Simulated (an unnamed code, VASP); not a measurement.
## BAs in VASP and in the unnamed code

```
B As
1.0
     0.00000    2.38343    2.38343
     2.38343    0.00000    2.38343
     2.38343    2.38343    0.00000
B As
1 1
Direct
  0.00000 0.00000 0.00000
  0.75000 0.75000 0.75000
```

Alike in both runs: functional r2SCAN; dispersion D4; k mesh 6 × 6 × 6; no spin polarisation.

The unnamed code relaxed the structure, and its values are those at the end. VASP's run is a single point on that final structure, the one shown.

|  | VASP | unnamed code |
| --- | --- | --- |
| version | VASP 6.6.1 | unnamed code |
| potentials or method | VASP PAW PBE potentials, release 64 (B, As), cutoff 550 eV | plane waves, PAW |
| occupations | gaussian, width 0.01 eV | fixed |
| valence electrons in the cell | 8 | 18 |

```csv
,VASP,unnamed code,unnamed code less VASP
pressure (GPa),0.3,0.0,-0.27
```

VASP's potentials were made for PBE, not for r2SCAN. VASP's potentials hold 8 valence electrons a cell and the unnamed code's 18, so a difference there can come from the potentials and not from the codes.
